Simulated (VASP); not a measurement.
# Mo (Pm-3m) in VASP: a series of runs

Runs on Mo. Level: PBE. Tasks: relaxation of cell and atoms, single point.

Program: VASP 6.6.1. These are calculated values, not measurements. Logs are shortened: lines on timing, memory, paths and dates and some standing lists are left out, and cuts for length are marked.

## 1. The cell of the first run

It takes space group Pm-3m (No. 221, cubic). Conventional cell: a = 2.722 Å, b = 2.722 Å, c = 2.722 Å, α = 90.00°, β = 90.00°, γ = 90.00°. Mo (site symmetry m-3m) has 6 Mo at 2.72 Å within 3.6 Å.

## 2. Relaxation of cell and atoms, PBE

The input, INCAR:

```
SYSTEM = Mo
  PREC = Accurate
  ENCUT = 600
  EDIFF = 1E-6
  ISMEAR = -1
  SIGMA = 0.03
  LREAL = .FALSE.
  LASPH = .TRUE.
  NELM = 60
  ALGO = Normal
  ISIF = 3
  LWAVE = .FALSE.
  LCHARG = .FALSE.
  GGA = PE
  IBRION = 2
  NSW = 100
  EDIFFG = -0.005
```

The input, KPOINTS:

```
regular mesh
0
G
  12 12 12
  0 0 0
```

The input, POSCAR:

```
Mo
1.0
    2.7215349720      0.0000000000      0.0000000000
    0.0000000000      2.7215349720      0.0000000000
    0.0000000000      0.0000000000      2.7215349720
Mo
1
Direct
    0.0000000000      0.0000000000      0.0000000000
```

Potentials or basis: VASP PAW PBE potentials, release 64 (Mo_sv).

Started as:

```bash
$ cat potpaw_PBE.64/Mo_sv/POTCAR > POTCAR
$ mpirun -np 1 vasp_std > vasp.out
```

OUTCAR:

```text
SYSTEM = Mo
   PREC = Accurate
   ENCUT = 600
   EDIFF = 1E-6
   ISMEAR = -1
   LREAL = .FALSE.
   LASPH = .TRUE.
   NELM = 60
   ISIF = 3
   GGA = PE
   IBRION = 2
   NSW = 100
   EDIFFG = -0.005

 ion  position               nearest neighbor table
   1  0.000  0.000  0.000-

  LATTYP: Found a simple cubic cell.
 ALAT       =     2.7215349720

  Lattice vectors:

 A1 = (   2.7215349720,   0.0000000000,   0.0000000000)
 A2 = (   0.0000000000,   2.7215349720,   0.0000000000)
 A3 = (   0.0000000000,   0.0000000000,   2.7215349720)

Analysis of symmetry for initial positions (statically):
=====================================================================
 Subroutine PRICEL returns:
 Original cell was already a primitive cell.

 Routine SETGRP: Setting up the symmetry group for a
 simple cubic supercell.

 Subroutine GETGRP returns: Found 48 space group operations
 (whereof 48 operations were pure point group operations)
 out of a pool of 48 trial point group operations.

The static configuration has the point symmetry O_h .

Analysis of symmetry for dynamics (positions and initial velocities):
=====================================================================
 Subroutine PRICEL returns:
 Original cell was already a primitive cell.

 Routine SETGRP: Setting up the symmetry group for a
 simple cubic supercell.

 Subroutine GETGRP returns: Found 48 space group operations
 (whereof 48 operations were pure point group operations)
 out of a pool of 48 trial point group operations.

The dynamic configuration has the point symmetry O_h .

 Subroutine INISYM returns: Found 48 space group operations
 (whereof 48 operations are pure point group operations),
 and found     1 'primitive' translations

----------------------------------------------------------------------------------------

                                     Primitive cell

  volume of cell :      20.1577

  direct lattice vectors                    reciprocal lattice vectors
     2.721534972  0.000000000  0.000000000     0.367439702  0.000000000  0.000000000
     0.000000000  2.721534972  0.000000000     0.000000000  0.367439702  0.000000000
     0.000000000  0.000000000  2.721534972     0.000000000  0.000000000  0.367439702

  length of vectors
     2.721534972  2.721534972  2.721534972     0.367439702  0.367439702  0.367439702

  position of ions in fractional coordinates (direct lattice)
     0.000000000  0.000000000  0.000000000

  ion indices of the primitive-cell ions
   primitive index   ion index
                 1           1

----------------------------------------------------------------------------------------

 KPOINTS: regular mesh

Automatic generation of k-mesh.
 Grid dimensions read from file:
 generate k-points for:   12   12   12

 Generating k-lattice:

  Cartesian coordinates                     Fractional coordinates (reciprocal lattice)
     0.030619975  0.000000000  0.000000000     0.083333333  0.000000000  0.000000000
     0.000000000  0.030619975  0.000000000     0.000000000  0.083333333  0.000000000
     0.000000000  0.000000000  0.030619975     0.000000000  0.000000000  0.083333333

  Length of vectors
     0.030619975  0.030619975  0.030619975

  Shift w.r.t. Gamma in fractional coordinates (k-lattice)
     0.000000000  0.000000000  0.000000000

 Subroutine IBZKPT returns following result:
 ===========================================

 Found     84 irreducible k-points:

 Following reciprocal coordinates:
            Coordinates               Weight
  0.000000  0.000000  0.000000      1.000000
  0.083333  0.000000  0.000000      6.000000
  0.166667  0.000000  0.000000      6.000000
  0.250000  0.000000  0.000000      6.000000
  0.333333  0.000000  0.000000      6.000000
  0.416667  0.000000  0.000000      6.000000
[... 16 lines left out ...]
  0.333333  0.333333  0.000000     12.000000
  0.416667  0.333333  0.000000     24.000000
 [... further k-points ...]
   k-points           NKPTS =     84   k-points in BZ     NKDIM =     84   number of bands    NBANDS=     11
   number of dos      NEDOS =    301   number of ions     NIONS =      1
   total plane-waves  NPLWV =  13824
   dimension x,y,z NGX =    24 NGY =   24 NGZ =   24
   dimension x,y,z NGXF=    48 NGYF=   48 NGZF=   48
   ions per type =               1
   NGX,Y,Z   is equivalent  to a cutoff of  14.66, 14.66, 14.66 a.u.
   NGXF,Y,Z  is equivalent  to a cutoff of  29.32, 29.32, 29.32 a.u.
 SYSTEM =  Mo
   PREC   = accura    normal or accurate (medium, high low for compatibility)
   ISTART =      0    job   : 0-new  1-cont  2-samecut
   ICHARG =      2    charge: 1-file 2-atom 10-const
   ISPIN  =      1    spin polarized calculation?
   LNONCOLLINEAR =      F non collinear calculations
   LSORBIT =      F    spin-orbit coupling
   LASPH  =      T    aspherical Exc in radial PAW
   ENCUT  =  600.0 eV  44.10 Ry    6.64 a.u.   5.44  5.44  5.44*2*pi/ulx,y,z
   NELM   =     60;   NELMIN=  2; NELMDL= -5     # of ELM steps
   EDIFF  = 0.1E-05   stopping-criterion for ELM
   LREAL  =      F    real-space projection
   EDIFFG = -.5E-02   stopping-criterion for IOM
   NSW    =    100    number of steps for IOM
   IBRION =      2    ionic relax: 0-MD 1-quasi-New 2-CG
   NFREE  =      1    steps in history (QN), initial steepest desc. (CG)
   ISIF   =      3    stress and relaxation
   ISYM   =      2    0-nonsym 1-usesym 2-fastsym
   POTIM  = 0.5000    time-step for ionic-motion
   TEBEG  =    0.0;   TEEND  =   0.0 temperature during run
   PSTRESS=    0.0 pullay stress
   NELECT =      14.0000    total number of electrons
   NUPDOWN=      -1.0000    fix difference up-down
   EMIN   =  10.00;   EMAX   =-10.00  energy-range for DOS
   EFERMI =   0.00;   METHOD = LEGACY
   ISMEAR =    -1;   SIGMA  =   0.03  broadening in eV -4-tet -1-fermi 0-gaus
   EFERMI_NEDOS =   21; number of points for ismear=-14 and -15
   IALGO  =     38    algorithm
   IMIX   =      4    mixing-type and parameters
     AMIX     =   0.40;   BMIX     =  1.00
     AMIX_MAG =   1.60;   BMIX_MAG =  1.00
  volume/ion in A,a.u.               =      20.16       136.03
  Fermi-wavevector in a.u.,A,eV,Ry     =   1.449785  2.739696 28.597765  2.101876
  Thomas-Fermi vector in A             =   2.567472
   LORBIT       =      0    0 simple, 1 ext, 2 COOP (PROOUT), +10 PAW based schemes
   GGA     = PE    functional components
   LHFCALC =     F    Hartree Fock is set to
   AEXX    =    0.0000 exact exchange contribution
   IVDW    =     0    specifies the selected vdW correction
   LEPSILON=     F    determine dielectric tensor
   LRPA    =     F    only Hartree local field effects (RPA)
 conjugate gradient relaxation of ions
 non-spin polarized calculation
  energy-cutoff  :      600.00
  volume of cell :       20.16
 maximum number of plane-waves:       693
 NGX is ok and might be reduce to    24
   NGX = 11   NGY = 11   NGZ = 11

--------------------------------------- Ionic step        1  -------------------------------------------

 number of electron      14.0000002 magnetization

 Free energy of the ion-electron system (eV)
  ---------------------------------------------------
  ext. energy  EPLUGINS =         0.00000000
  ---------------------------------------------------
  free energy    TOTEN  =        -9.62894739 eV

  energy without entropy =       -9.62483836  energy(sigma->0) =       -9.62689288

 E-fermi :   8.7843     XC(G=0): -11.8727

 val. band max:        8.6425349073   @ k =   0.4167   0.0000   0.0000
 cond. band min:       8.7853924767   @ k =   0.3333   0.3333   0.1667
 fundamental gap:      0.1428575694
 Fermi energy:         8.7842579285

 k-point     1 :       0.0000    0.0000    0.0000
  band No.  band energies     occupation
      1     -52.2846      2.00000
      2     -25.8078      2.00000
      3     -25.8078      2.00000
      4     -25.8078      2.00000
      5       2.8277      2.00000
      6       5.3219      2.00000
      7       5.3219      2.00000
      8      11.9586      0.00000
      9      11.9586      0.00000
     10      11.9586      0.00000
     11      23.1833      0.00000
[... 309 lines left out ...]
 k-point    24 :       0.4167    0.3333    0.0000
  band No.  band energies     occupation
      1     -52.0906      2.00000
      2     -26.6259      2.00000
      3     -26.4366      2.00000
      4     -25.6637      2.00000
      5       5.2228      2.00000
      6       6.4698      2.00000
      7       9.8965      0.00000
      8      10.1702      0.00000
      9      10.3700      0.00000
     10      12.0894      0.00000
     11      16.6177      0.00000

 [... further k-points ...]
[... 5 lines left out ...]
  --------------------------------------------------------------------------------------
  -------------------------------------------------------------------------------------
  Total       -2.3916288     -2.3916288     -2.3916288      0.0000000     -0.0000000     -0.0000000
  in kB     -190.0914548   -190.0914548   -190.0914548      0.0000000     -0.0000000     -0.0000000
  external PRESSURE =    -190.0914548 kB  Pullay stress =       0.0000000 kB
[... 195 lines left out ...]
  energy  without entropy=       -9.7888959325  energy(sigma->0) =       -9.79045981

--------------------------------------- Ionic step        7  -------------------------------------------

 number of electron      13.9999999 magnetization

 Free energy of the ion-electron system (eV)
  ---------------------------------------------------
  ext. energy  EPLUGINS =         0.00000000
  ---------------------------------------------------
  free energy    TOTEN  =        -9.79203174 eV

  energy without entropy =       -9.78890539  energy(sigma->0) =       -9.79046856

 E-fermi :  10.5074     XC(G=0): -12.5555

 val. band max:       10.4898135565   @ k =   0.3333   0.3333   0.1667
 cond. band min:      10.5352875025   @ k =   0.4167   0.3333   0.1667
 fundamental gap:      0.0454739460
 Fermi energy:        10.5074057984

 k-point     1 :       0.0000    0.0000    0.0000
  band No.  band energies     occupation
      1     -50.5416      2.00000
      2     -23.8326      2.00000
      3     -23.8326      2.00000
      4     -23.8326      2.00000
      5       4.1283      2.00000
      6       6.4518      2.00000
      7       6.4518      2.00000
      8      14.3533      0.00000
      9      14.3533      0.00000
     10      14.3533      0.00000
     11      25.9953      0.00000
[... 309 lines left out ...]
 k-point    24 :       0.4167    0.3333    0.0000
  band No.  band energies     occupation
      1     -50.2243      2.00000
      2     -25.0316      2.00000
      3     -24.7542      2.00000
      4     -23.6143      2.00000
      5       6.2550      2.00000
      6       7.9401      2.00000
      7      11.8220      0.00000
      8      12.3022      0.00000
      9      12.3994      0.00000
     10      14.4147      0.00000
     11      19.4075      0.00000

 [... further k-points ...]
[... 5 lines left out ...]
  --------------------------------------------------------------------------------------
  -------------------------------------------------------------------------------------
  Total       -0.0018825     -0.0018825     -0.0018825     -0.0000000      0.0000000      0.0000000
  in kB       -0.1702699     -0.1702699     -0.1702699     -0.0000000      0.0000000      0.0000000
  external PRESSURE =      -0.1702699 kB  Pullay stress =       0.0000000 kB
[... 16 lines left out ...]
  FREE ENERGIE OF THE ION-ELECTRON SYSTEM (eV)
  ---------------------------------------------------
  free  energy   TOTEN  =        -9.7920317355 eV

  energy  without entropy=       -9.7889053942  energy(sigma->0) =       -9.79046856

 reached required accuracy - stopping structural energy minimisation
```

It took 43 s on 1 thread of Intel Xeon Platinum 8124M at 3.00GHz (Skylake/Cascade Lake), shared host; peak memory 0.16 GiB.

Results:

| Property | Result |
| --- | --- |
| Free energy | -9.7920 eV |
| Relaxed volume | 17.71 Å³/atom |
| Relaxed cell | a = 2.607 Å, b = 2.607 Å, c = 2.607 Å, α = 90.00°, β = 90.00°, γ = 90.00° |
| Space group after relaxing (to 0.05 Å) | Pm-3m (No. 221) |
| Energy gained by relaxing | 163.1 meV/atom |
| Ionic steps | 7 |
| Pressure after relaxing | 0.0 GPa |
| Band gap on the k mesh | zero (band 7 reaches 11.92 eV, above the bottom of band 8 at 9.78 eV) |

The path:
```tsv
step	energy change (eV)	largest force (eV/Å)	pressure (GPa)	volume (Å³)
1	0.0000	0.0000	-19.01	20.16
2	0.5347	0.0000	72.62	13.95
3	-0.1621	0.0000	-1.82	17.88
4	-0.1630	0.0000	-0.40	17.75
5	-0.1631	0.0000	0.10	17.70
6	-0.1631	0.0000	-0.12	17.73
7	-0.1631	0.0000	-0.02	17.71
```

Final structure:
```
CELL_PARAMETERS angstrom
2.60676 0.00000 0.00000
0.00000 2.60676 0.00000
0.00000 0.00000 2.60676
ATOMIC_POSITIONS crystal
Mo 0.00000 0.00000 0.00000
```

Levels at points of the mesh, in eV from the Fermi level:
| k point | band 5 | band 6 | band 7 | band 8 | band 9 | band 10 |
| --- | --- | --- | --- | --- | --- | --- |
| (0.00, 0.00, 0.00) | -6.38 | -4.06 | -4.06 | 3.85 | 3.85 | 3.85 |
| (0.50, 0.00, 0.00) | -3.40 | -3.18 | 0.16 | 0.69 | 0.69 | 4.17 |
| (0.50, 0.50, 0.00) | -5.17 | -2.18 | 1.33 | 1.33 | 5.80 | 5.80 |
| (0.50, 0.50, 0.50) | -3.61 | -3.61 | -3.61 | 6.26 | 6.26 | 7.82 |

(Continued in part 2 of 2.)
